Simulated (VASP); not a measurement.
# Pb (P-1) in VASP: electric field gradients with PBEsol

Aim: the electric field gradients of Pb with PBEsol.

Everything below comes from runs of VASP 6.6.1. Logs are shortened: lines on timing, memory, paths and dates and some standing lists are left out, and cuts for length are marked.

## 1. The cell of the first run

The typed cell holds 2 atoms: a = 3.480 Å, b = 3.510 Å, c = 5.591 Å, α = 90.41°, β = 91.14°, γ = 120.85°.

## 2. Electric field gradients, PBEsol (equal xy, yz and zx shear strains of -2 %)

INCAR

```
  PREC = Accurate
  ENCUT = 520
  EDIFF = 1E-8
  ISMEAR = -1
  SIGMA = 0.05
  LREAL = False
  LASPH = True
  NELM = 60
  ALGO = Normal
  ISIF = 2
  LWAVE = False
  LCHARG = False
  GGA = PS
  LEFG = True
  NBANDS = 21
```

KPOINTS

```
Automatic mesh
0
Gamma
  12 12 7
```

POSCAR

```
Pb
1.0
    3.4800006906     -0.0348000069     -0.0348000069
   -1.7701380353      3.0311690066     -0.0127376866
   -0.0559000000     -0.0559000000      5.5900000000
Pb
2
Direct
    0.3333333333      0.6666666667      0.2500000000
    0.6666666667      0.3333333333      0.7500000000
```

Potentials or basis: VASP PAW PBE potentials, release 64 (Pb_d).

Command:

```console
$ cat potpaw_PBE.64/Pb_d/POTCAR > POTCAR
$ mpirun -np 1 vasp_std > vasp.out
```

OUTCAR:

```text
PREC = Accurate
   ENCUT = 520
   EDIFF = 1E-8
   ISMEAR = -1
   LREAL = False
   LASPH = True
   NELM = 60
   ISIF = 2
   GGA = PS

 ion  position               nearest neighbor table
   1  0.333  0.667  0.250-   2 3.39   2 3.41   2 3.44   2 3.46   2 3.47   2 3.48
   2  0.667  0.333  0.750-   1 3.39   1 3.41   1 3.44   1 3.46   1 3.47   1 3.48

  LATTYP: Found a triclinic cell.
 ALAT       =     3.4502343855
 B/A-ratio  =     1.0087281861
 C/A-ratio  =     1.6203417935
 COS(alpha) =     0.0198960208
 COS(beta)  =     0.0274156886
 COS(gamma) =     0.4869832430

  Lattice vectors:

 A1 = (   1.7098626553,   2.9963689997,  -0.0475376935)
 A2 = (   3.4800006906,  -0.0348000069,  -0.0348000069)
 A3 = (   0.0559000000,   0.0559000000,  -5.5900000000)

Analysis of symmetry for initial positions (statically):
=====================================================================
 Subroutine PRICEL returns:
 Original cell was already a primitive cell.

 Routine SETGRP: Setting up the symmetry group for a
 triclinic supercell.

 Subroutine GETGRP returns: Found  2 space group operations
 (whereof  2 operations were pure point group operations)
 out of a pool of  2 trial point group operations.

The static configuration has the point symmetry S_2 .

Analysis of symmetry for dynamics (positions and initial velocities):
=====================================================================
 Subroutine PRICEL returns:
 Original cell was already a primitive cell.

 Routine SETGRP: Setting up the symmetry group for a
 triclinic supercell.

 Subroutine GETGRP returns: Found  2 space group operations
 (whereof  2 operations were pure point group operations)
 out of a pool of  2 trial point group operations.

The dynamic configuration has the point symmetry S_2 .

 Subroutine INISYM returns: Found  2 space group operations
 (whereof  2 operations are pure point group operations),
 and found     1 'primitive' translations

----------------------------------------------------------------------------------------

                                     Primitive cell

  volume of cell :      58.6098

  direct lattice vectors                    reciprocal lattice vectors
     3.480000691 -0.034800007 -0.034800007     0.289090477  0.168841915  0.004579324
[... 116 lines left out ...]
   LRPA    =     F    only Hartree local field effects (RPA)
 non-spin polarized calculation
  energy-cutoff  :      520.00
  volume of cell :       58.61
 maximum number of plane-waves:      1603
 NGX is ok and might be reduce to    28

 number of electron      28.0000004 magnetization

 Free energy of the ion-electron system (eV)
  ---------------------------------------------------
  ext. energy  EPLUGINS =         0.00000000
  ---------------------------------------------------
  free energy    TOTEN  =        -7.95678307 eV

  energy without entropy =       -7.94557555  energy(sigma->0) =       -7.95117931

 E-fermi :   7.4543     XC(G=0): -10.5077

 val. band max:        7.4541690273   @ k =  -0.4167   0.5000   0.1429
 cond. band min:       7.4565407305   @ k =  -0.0833   0.0833   0.4286
 fundamental gap:      0.0023717032
 Fermi energy:         7.4542815543

 k-point     1 :       0.0000    0.0000    0.0000
  band No.  band energies     occupation
      1      -9.5749      2.00000
      2      -9.5289      2.00000
      3      -9.5196      2.00000
      4      -9.4928      2.00000
      5      -9.4872      2.00000
      6      -9.4644      2.00000
[... 565 lines left out ...]
     20      16.3413      0.00000
     21      20.6380      0.00000

 [... further k-points ...]
[... 5 lines left out ...]
  --------------------------------------------------------------------------------------
  -------------------------------------------------------------------------------------
  Total        0.2641711      0.2867830      0.4305580      0.0764386      0.0969806      0.0951614
  in kB        7.2214752      7.8396024     11.7698871      2.0895533      2.6510953      2.6013653
  external PRESSURE =       8.9436549 kB  Pullay stress =       0.0000000 kB

 VOLUME and BASIS-vectors are now :
 -----------------------------------------------------------------------------
  energy-cutoff  :      520.00
  volume of cell :       58.61
      direct lattice vectors                 reciprocal lattice vectors
     3.480000691 -0.034800007 -0.034800007     0.289090477  0.168841915  0.004579324
    -1.770138035  3.031169007 -0.012737687     0.003352298  0.331877480  0.003352298
    -0.055900000 -0.055900000  5.590000000     0.001807344  0.001807344  0.178927023

 POSITION                                       TOTAL-FORCE (eV/Angst)
 -----------------------------------------------------------------------------------
     -0.03407      1.99520      1.37741         0.008704     -0.001574      0.001640
      1.68803      0.94526      4.16505        -0.008704      0.001574     -0.001640
 -----------------------------------------------------------------------------------
    total drift:                                0.000000     -0.000000     -0.000000

  FREE ENERGIE OF THE ION-ELECTRON SYSTEM (eV)
  ---------------------------------------------------
  free  energy   TOTEN  =        -7.9567830673 eV

  energy  without entropy=       -7.9455755520  energy(sigma->0) =       -7.95117931

 Electric field gradients (V/A^2)
---------------------------------------------------------------------
 ion       V_xx      V_yy      V_zz      V_xy      V_xz      V_yz
---------------------------------------------------------------------
   1       7.152     5.899   -13.050    -9.419   -14.253   -14.727
   2       7.152     5.899   -13.050    -9.419   -14.253   -14.727
---------------------------------------------------------------------

 Electric field gradients after diagonalization (V/A^2)
 (convention: |V_zz| > |V_xx| > |V_yy|)
----------------------------------------------------------------------
 ion       V_xx      V_yy      V_zz     asymmetry (V_yy - V_xx)/ V_zz
----------------------------------------------------------------------
   1      15.983    13.111   -29.094       0.099
   2      15.983    13.111   -29.094       0.099
----------------------------------------------------------------------

           NMR quadrupolar parameters

 Cq : quadrupolar parameter    Cq=e*Q*V_zz/h
 eta: asymmetry parameters     (V_yy - V_xx)/ V_zz
 Q  : nuclear electric quadrupole moment in mb (millibarn)
----------------------------------------------------------------------
 ion       Cq(MHz)       eta       Q (mb)
----------------------------------------------------------------------
   1      -0.070       0.099       1.000
   2      -0.070       0.099       1.000
----------------------------------------------------------------------
```

OSZICAR:

```text
N       E                     dE             d eps       ncg     rms          rms(c)
DAV:   1     0.295030120980E+03    0.29503E+03   -0.14290E+04 21285   0.165E+03
DAV:   2     0.132622825364E+02   -0.28177E+03   -0.27513E+03 21427   0.410E+02
DAV:   3    -0.732794850186E+01   -0.20590E+02   -0.20357E+02 25571   0.137E+02
DAV:   4    -0.796377709914E+01   -0.63583E+00   -0.63528E+00 25379   0.269E+01
DAV:   5    -0.799474350075E+01   -0.30966E-01   -0.30965E-01 29333   0.547E+00    0.876E-01
DAV:   6    -0.796494125689E+01    0.29802E-01   -0.51898E-02 29058   0.313E+00    0.410E-01
DAV:   7    -0.795730246345E+01    0.76388E-02   -0.18891E-02 29695   0.183E+00    0.131E-01
DAV:   8    -0.795678667153E+01    0.51579E-03   -0.11095E-03 28747   0.466E-01    0.142E-02
DAV:   9    -0.795678272205E+01    0.39495E-05   -0.44389E-05 30170   0.100E-01    0.641E-03
DAV:  10    -0.795678300697E+01   -0.28492E-06   -0.29842E-06 30573   0.209E-02    0.946E-04
DAV:  11    -0.795678308677E+01   -0.79798E-07   -0.24410E-07 29725   0.663E-03    0.242E-04
DAV:  12    -0.795678306034E+01    0.26427E-07   -0.11961E-08 16094   0.183E-03    0.551E-05
DAV:  13    -0.795678306727E+01   -0.69267E-08   -0.22914E-09 14926   0.713E-04
   1 F= -.79567831E+01 E0= -.79511793E+01  d E =-.112075E-01
```

stdout:

```text
POSCAR found type information on POSCAR Pb
 POSCAR found :  1 types and       2 ions
 scaLAPACK will be used
 -----------------------------------------------------------------------------
[... 27 lines left out ...]
     0.0000947    -0.0168769    -0.0134908    -0.0651965    -0.0134809     0.0002400
     0.0001304    -0.0168769    -0.0134908    -0.0651965    -0.0134809     0.0002400
     0.0001796    -0.0168769    -0.0134908    -0.0651965    -0.0134809     0.0002400

     0.0000688     8.6193233    13.4719545    10.3497334    13.0381435    -0.5738659
     0.0000947     8.6119420    13.4608757    10.3394892    13.0274072    -0.5734044
     0.0001304     8.6007870    13.4441409    10.3239252    13.0111892    -0.5727076
     0.0001796     8.5840022    13.4189731    10.3003826    12.9867973    -0.5716600
```

It took 13 min on 1 thread of Intel Xeon 8481C, shared host; peak memory 0.56 GiB.

What came out:

- Free energy: -7.9568 eV
- Pressure: 0.9 GPa
- Largest force: 0.009 eV/Å
- Band gap on the k mesh: zero (bands 14 and 15 overlap by 7.55 eV)
- Largest electric field gradient by atom: Pb -29.1 V/Å²

Forces in eV/Å, atoms in the order of the input:
```
Pb   0.009 -0.002  0.002
Pb  -0.009  0.002 -0.002
```

Electric field gradients, principal values (V/Å²):
```
atom   least  middle  greatest (by size)
1 Pb  13.111  15.983             -29.094
2 Pb  13.111  15.983             -29.094
```

Caveat: the cell differs from its parent crystal (equal xy, yz and zx shear strains of -2 %); without QUAD_EFG the Cq values of the log hold for a quadrupole moment of 1 mb, not for the nuclei; the PAW data sets were made with another functional, which shifts forces and pressure a little; spin-orbit coupling is left out, which moves the levels of the heavy elements.
